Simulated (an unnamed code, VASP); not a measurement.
# Mo2As: VASP beside the unnamed code

File INCAR:

```
SYSTEM = Mo2As
  PREC = Accurate
  ENCUT = 600
  EDIFF = 1E-6
  ISMEAR = 0
  SIGMA = 0.1
  LREAL = .FALSE.
  LASPH = .TRUE.
  NELM = 100
  ALGO = Normal
  ISIF = 3
  LWAVE = .FALSE.
  LCHARG = .FALSE.
  GGA = PE
  IBRION = 2
  NSW = 90
  EDIFFG = -0.04
```

File KPOINTS:

```
Automatic mesh
0
G
  6 6 6
  0 0 0
```

The input POSCAR:

```
Mo2As
1.0
    1.7064142883      0.9851987487      5.1538076733
   -1.7064142883      0.9851987487      5.1538076733
    0.0000000000     -1.9703974974      5.1538076733
Mo As
2 1
Direct
    0.7500000000      0.7500000000      0.7500000000
    0.2500000000      0.2500000000      0.2500000000
    0.0000000000      0.0000000000      0.0000000000
```

Input for the unnamed code:

```yaml
crystal:
  lattice:
    - [1.7064142883, 0.9851987487, 5.1538076733]
    - [-1.7064142883, 0.9851987487, 5.1538076733]
    - [0.0, -1.9703974974, 5.1538076733]
  atoms:
    - { symbol: Mo, position: [0.75, 0.75, 0.75] }
    - { symbol: Mo, position: [0.25, 0.25, 0.25] }
    - { symbol: As, position: [0.0, 0.0, 0.0] }
basis:
  ecutwfc: 420
kpoints:
  mp_grid: { grid: [6, 6, 6] }
hamiltonian:
  xc: pbe
scf:
  occupations: { method: gaussian, width: 0.1 }
  lower_state_search: "off"
output:
  forces: true
  stress: true
  eigenvalues: true
relax:
  adjacent_minimum: "off"
  f_tol: 0.04
  max_steps: 70
  cell: { stress_tol: 0.4 }
```

Alike in both runs: task relaxation of cell and atoms; functional PBE; k mesh 6 × 6 × 6; occupations gaussian, width 0.1 eV; no spin polarisation.

|  | VASP | unnamed code |
| --- | --- | --- |
| version | VASP 6.6.1 | unnamed code |
| potentials or method | VASP PAW PBE potentials, release 64 (Mo_sv, As) | scalar-relativistic, plane waves, PAW |
| plane-wave cutoff (eV) | 600 | 420 |
| valence electrons in the cell | 33 | 43 |

```csv
,VASP,unnamed code,unnamed code less VASP
"gap on the k mesh at the Fermi level, each at its own relaxed structure (eV)",none,none,-
relaxed volume (Å³/atom),16.04,16.01,-0.028
relaxed length of the cell vector where the two differ most in proportion (Å),6.296,6.252,-0.0447
```

A gap of «none» marks a metal or a gap that the smearing closes. VASP's potentials hold 33 valence electrons a cell and the unnamed code's 43, so a difference there can come from the potentials and not from the codes.

The k mesh is coarse, so the values compare programs but aren't converged.

Cost of the runs:

- unnamed code: 24 s of wall time on 1 thread of an Arm Neoverse V2, started by `dft run input.yaml --threads 1 --pin off --max-ram 2560MiB --backend cpu --events-out ev --progress --plain --runs-dir out`.

Each run was timed once on a host shared with other jobs, which can slow it. The unnamed code's time covers its whole relaxation, of 10 steps. The unnamed code was a development build.
